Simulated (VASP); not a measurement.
# Na (Cmcm) in VASP: further runs

Runs on Na. Level: PBEsol. Tasks: single point.

All numbers are computed with VASP 6.6.1; they aren't measurements. Logs are shortened: lines on timing, memory, paths and dates and some standing lists are left out, and cuts for length are marked.

### Step 1. The cell of the first run

It takes space group Cmcm (No. 63, orthorhombic). The conventional cell has a = 3.476 Å, b = 11.679 Å, c = 3.655 Å, α = 90.00°, β = 90.00°, γ = 90.00°. Na (site symmetry m2m) has 10 Na at 3.48 to 3.74 Å within 4.6 Å.

### Step 2. Single point, PBEsol

The input, INCAR:

```
PREC = Accurate
ENCUT = 520
EDIFF = 1E-7
ISMEAR = 0
SIGMA = 0.1
LREAL = False
LASPH = True
NELM = 100
ALGO = Fast
ISIF = 2
LWAVE = False
LCHARG = False
GGA = PS
NBANDS = 22
```

The input, KPOINTS:

```
regular mesh
0
Gamma
  10 12 4
```

The input, POSCAR:

```
Na
1.0
    3.6552988681      0.0000000000      0.0000000000
    0.0000000000      3.4757621621      0.0000000000
    0.0000000000      0.0000000000     11.6789649751
Na
4
Direct
    0.2499958055      0.2500000000      0.8816907084
    0.2500041945      0.7500000000      0.3816907084
    0.7499958055      0.2500000000      0.6183092916
    0.7500041945      0.7500000000      0.1183092916
```

Potentials or basis: VASP PAW PBE potentials, release 64 (Na_pv).

Run with:

```
$ cat potpaw_PBE.64/Na_pv/POTCAR > POTCAR
$ mpirun -np 1 vasp_std > vasp.out
```

OUTCAR:

```text
PREC = Accurate
   ENCUT = 520
   EDIFF = 1E-7
   ISMEAR = 0
   LREAL = False
   LASPH = True
   NELM = 100
   ISIF = 2
   GGA = PS

 ion  position               nearest neighbor table
   1  0.250  0.250  0.882-
   2  0.250  0.750  0.382-
   3  0.750  0.250  0.618-
   4  0.750  0.750  0.118-

  LATTYP: Found a simple orthorhombic cell.
 ALAT       =     3.4757621621
 B/A-ratio  =     1.0516539100
 C/A-ratio  =     3.3601162653

  Lattice vectors:

 A1 = (   0.0000000000,  -3.4757621621,   0.0000000000)
 A2 = (   3.6552988681,   0.0000000000,   0.0000000000)
 A3 = (   0.0000000000,   0.0000000000,  11.6789649751)

Analysis of symmetry for initial positions (statically):
=====================================================================
 Subroutine PRICEL returns:
 Original cell was already a primitive cell.

 Routine SETGRP: Setting up the symmetry group for a
 simple orthorhombic supercell.

 Subroutine GETGRP returns: Found  8 space group operations
 (whereof  2 operations were pure point group operations)
 out of a pool of  8 trial point group operations.

The static configuration has the point symmetry S_2 .
 The point group associated with its full space group is D_2h.

Analysis of symmetry for dynamics (positions and initial velocities):
=====================================================================
 Subroutine PRICEL returns:
 Original cell was already a primitive cell.

 Routine SETGRP: Setting up the symmetry group for a
 simple orthorhombic supercell.

 Subroutine GETGRP returns: Found  8 space group operations
 (whereof  2 operations were pure point group operations)
 out of a pool of  8 trial point group operations.

The dynamic configuration has the point symmetry S_2 .
 The point group associated with its full space group is D_2h.

 Subroutine INISYM returns: Found  8 space group operations
 (whereof  2 operations are pure point group operations),
 and found     1 'primitive' translations

----------------------------------------------------------------------------------------

                                     Primitive cell

  volume of cell :     148.3807

  direct lattice vectors                    reciprocal lattice vectors
[... 89 lines left out ...]
   ENCUT  =  520.0 eV  38.22 Ry    6.18 a.u.   6.80  6.46 21.72*2*pi/ulx,y,z
   NELM   =    100;   NELMIN=  2; NELMDL= -5     # of ELM steps
   EDIFF  = 0.1E-06   stopping-criterion for ELM
   LREAL  =      F    real-space projection
   EDIFFG = 0.1E-05   stopping-criterion for IOM
   NSW    =      0    number of steps for IOM
   IBRION =     -1    ionic relax: 0-MD 1-quasi-New 2-CG
   NFREE  =      0    steps in history (QN), initial steepest desc. (CG)
   ISIF   =      2    stress and relaxation
   ISYM   =      2    0-nonsym 1-usesym 2-fastsym
   POTIM  = 0.5000    time-step for ionic-motion
   TEBEG  =    0.0;   TEEND  =   0.0 temperature during run
   PSTRESS=    0.0 pullay stress
   NELECT =      28.0000    total number of electrons
   NUPDOWN=      -1.0000    fix difference up-down
   EMIN   =  10.00;   EMAX   =-10.00  energy-range for DOS
   EFERMI =   0.00;   METHOD = LEGACY
   ISMEAR =     0;   SIGMA  =   0.10  broadening in eV -4-tet -1-fermi 0-gaus
   EFERMI_NEDOS =   21; number of points for ismear=-14 and -15
   IALGO  =     68    algorithm
   IMIX   =      4    mixing-type and parameters
     AMIX     =   0.40;   BMIX     =  1.00
     AMIX_MAG =   1.60;   BMIX_MAG =  1.00
  volume/ion in A,a.u.               =      37.10       250.33
  Fermi-wavevector in a.u.,A,eV,Ry     =   0.939006  1.774464 11.996698  0.881732
  Thomas-Fermi vector in A             =   2.066275
   LORBIT       =      0    0 simple, 1 ext, 2 COOP (PROOUT), +10 PAW based schemes
   GGA     = PS    functional components
   LHFCALC =     F    Hartree Fock is set to
   AEXX    =    0.0000 exact exchange contribution
   IVDW    =     0    specifies the selected vdW correction
   LEPSILON=     F    determine dielectric tensor
   LRPA    =     F    only Hartree local field effects (RPA)
 non-spin polarized calculation
 RMM-DIIS sequential band-by-band and
 Gauss-broadening in eV      SIGMA  =   0.10
  energy-cutoff  :      520.00
  volume of cell :      148.38
 maximum number of plane-waves:      4027
 NGX is ok and might be reduce to    28
   NGX = 13   NGY = 13   NGZ = 43

 number of electron      28.0000002 magnetization

 Free energy of the ion-electron system (eV)
  ---------------------------------------------------
  ext. energy  EPLUGINS =         0.00000000
  ---------------------------------------------------
  free energy    TOTEN  =        -5.44784488 eV

  energy without entropy =       -5.43701215  energy(sigma->0) =       -5.44242851

 E-fermi :   0.3061     XC(G=0):  -6.4951

 val. band max:        0.3005841363   @ k =   0.0000   0.2500   0.5000
 cond. band min:       0.3163495792   @ k =   0.2000   0.1667   0.5000
 fundamental gap:      0.0157654430
 Fermi energy:         0.3061128160

 k-point     1 :       0.0000    0.0000    0.0000
  band No.  band energies     occupation
      1     -24.5658      2.00000
      2     -24.5472      2.00000
      3     -24.5447      2.00000
      4     -24.5363      2.00000
      5     -24.5308      2.00000
      6     -24.5305      2.00000
[... 589 lines left out ...]
     21       5.2243      0.00000
     22       5.2243      0.00000

 [... further k-points ...]

------------------------ aborting loop because EDIFF is reached ----------------------------------------

  FORCE on cell =-STRESS in cart. coord.  units (eV):
  Direction    XX          YY          ZZ          XY          YZ          ZX
  --------------------------------------------------------------------------------------
  -------------------------------------------------------------------------------------
  Total        0.0982123      0.0797356      0.0785370      0.0000000      0.0000000      0.0000000
  in kB        1.0604717      0.8609654      0.8480232      0.0000000      0.0000000      0.0000000
  external PRESSURE =       0.9231534 kB  Pullay stress =       0.0000000 kB

 VOLUME and BASIS-vectors are now :
 -----------------------------------------------------------------------------
  energy-cutoff  :      520.00
  volume of cell :      148.38
      direct lattice vectors                 reciprocal lattice vectors
     3.655298868  0.000000000  0.000000000     0.273575441  0.000000000  0.000000000
     0.000000000  3.475762162  0.000000000     0.000000000  0.287706682  0.000000000
     0.000000000  0.000000000 11.678964975     0.000000000  0.000000000  0.085624026

 POSITION                                       TOTAL-FORCE (eV/Angst)
 -----------------------------------------------------------------------------------
      0.91381      0.86894     10.29723         0.000004     -0.000000      0.001214
      0.91384      2.60682      4.45775        -0.000004      0.000000      0.001214
      2.74146      0.86894      7.22121         0.000004     -0.000000     -0.001214
      2.74149      2.60682      1.38173        -0.000004     -0.000000     -0.001214
 -----------------------------------------------------------------------------------
    total drift:                               -0.000000     -0.000000      0.000000

  FREE ENERGIE OF THE ION-ELECTRON SYSTEM (eV)
  ---------------------------------------------------
  free  energy   TOTEN  =        -5.4478448773 eV

  energy  without entropy=       -5.4370121489  energy(sigma->0) =       -5.44242851
```

stdout:

```text
POSCAR found type information on POSCAR Na
 POSCAR found :  1 types and       4 ions
 scaLAPACK will be used
 -----------------------------------------------------------------------------
|                                                                             |
|                                                                             |
|     You enforced a specific xc type in the INCAR file but a different       |
|     I HOPE YOU KNOW WHAT YOU ARE DOING!                                     |
|                                                                             |
 -----------------------------------------------------------------------------

 LDA part: xc-table for (Slater+PW92), standard interpolation
 POSCAR, INCAR and KPOINTS ok, starting setup
 FFT: planning ... GRIDC
 FFT: planning ... GRID_SOFT
 FFT: planning ... GRID
 WAVECAR not read
 entering main loop
```

Run time: 6.5 min. Hardware: 1 thread of Oxide Virtual Turin-like, shared host; peak memory 0.39 GiB.

Results:

```
Free energy            : -5.4478 eV
Pressure               : 0.1 GPa
Band gap on the k mesh : zero (bands 14 and 15 overlap by 4.63 eV)
```

Levels at points of the mesh, in eV from the Fermi level:
```tsv
k point	band 11	band 12	band 13	band 14	band 15	band 16	band 17	band 18
(0.00, 0.00, 0.00)	-24.83	-24.83	-3.28	-2.24	-2.05	0.87	1.40	6.19
(0.50, 0.00, 0.00)	-24.83	-24.83	-0.45	-0.45	0.43	0.43	0.88	0.88
(0.00, 0.50, 0.00)	-24.83	-24.83	-0.15	-0.15	0.82	0.82	1.04	1.04
(0.50, 0.50, 0.00)	-24.84	-24.84	2.48	2.48	2.48	2.48	3.34	3.34
(0.00, 0.00, 0.50)	-24.83	-24.83	-3.00	-3.00	-0.77	-0.77	3.51	3.51
(0.50, 0.00, 0.50)	-24.83	-24.83	-0.18	-0.18	-0.18	-0.18	2.00	2.00
(0.00, 0.50, 0.50)	-24.83	-24.83	0.06	0.06	0.18	0.18	2.05	2.05
(0.50, 0.50, 0.50)	-24.84	-24.84	2.57	2.57	2.57	2.57	3.00	3.00
```

Caveat: the PAW data sets were made with another functional, which shifts forces and pressure a little.

### Step 3. Single point, PBEsol

This run uses another cell than the first one, of 37.28 Å³/atom.

The input, INCAR:

```
PREC     = Accurate       # precision mode
ENCUT    = 520            # plane-wave cutoff, eV
EDIFF    = 1E-7           # SCF threshold, eV
ISMEAR   = 0              # smearing method
SIGMA    = 0.1            # smearing width, eV
LREAL    = False          # projectors in reciprocal space
LASPH    = True           # aspherical terms in the spheres
NELM     = 100            # most SCF steps
ALGO     = Fast           # electronic algorithm
ISIF     = 2              # what is computed and relaxed
LWAVE    = False          # write WAVECAR
LCHARG   = False          # write CHGCAR
GGA      = PS             # functional
NBANDS   = 22             # bands
```

The input, KPOINTS:

```
Automatic mesh
0
Gamma
  12 12 4
```

The input, POSCAR:

```
Na
1.0
    3.6374601211      0.0000000000      0.0000000000
    0.0000000000      3.4706343938      0.0000000000
    0.0000000000      0.0000000000     11.8125439571
Na
4
Direct
    0.2500000000      0.2500000000      0.8814886327
    0.2500000000      0.7500000000      0.3814886327
    0.7500000000      0.2500000000      0.6185113673
    0.7500000000      0.7500000000      0.1185113673
```

Potentials or basis: VASP PAW PBE potentials, release 64 (Na_pv).

Run with:

```
$ cat potpaw_PBE.64/Na_pv/POTCAR > POTCAR
$ mpirun -np 1 vasp_std > vasp.out
```

Wall time 6.2 min (1 thread of Oxide Virtual Turin-like, shared host); peak memory 0.43 GiB.

It converged, with:

```yaml
Free_energy: -5.4495 eV
Pressure: 0.0 GPa
Band_gap_on_the_k_mesh: zero (bands 14 and 15 overlap by 4.68 eV)
```

Forces in eV/Å, atoms in the order of the input:
```
Na   0.000  0.000  0.003
Na   0.000  0.000  0.003
Na   0.000  0.000 -0.003
Na   0.000  0.000 -0.003
```

Levels at points of the mesh, in eV from the Fermi level:
| k point | band 12 | band 13 | band 14 | band 15 | band 16 | band 17 |
| --- | --- | --- | --- | --- | --- | --- |
| (0.00, 0.00, 0.00) | -24.84 | -3.27 | -2.26 | -2.07 | 0.79 | 1.30 |
| (0.50, 0.00, 0.00) | -24.84 | -0.42 | -0.42 | 0.43 | 0.43 | 0.89 |
| (0.00, 0.50, 0.00) | -24.84 | -0.14 | -0.14 | 0.81 | 0.81 | 1.03 |
| (0.50, 0.50, 0.00) | -24.85 | 2.52 | 2.52 | 2.52 | 2.52 | 3.36 |
| (0.00, 0.00, 0.50) | -24.84 | -3.00 | -3.00 | -0.82 | -0.82 | 3.37 |
| (0.50, 0.00, 0.50) | -24.84 | -0.16 | -0.16 | -0.16 | -0.16 | 1.98 |
| (0.00, 0.50, 0.50) | -24.84 | 0.06 | 0.06 | 0.19 | 0.19 | 2.01 |
| (0.50, 0.50, 0.50) | -24.85 | 2.61 | 2.61 | 2.61 | 2.61 | 3.03 |

Caveat: the PAW data sets were made with another functional, which shifts forces and pressure a little.
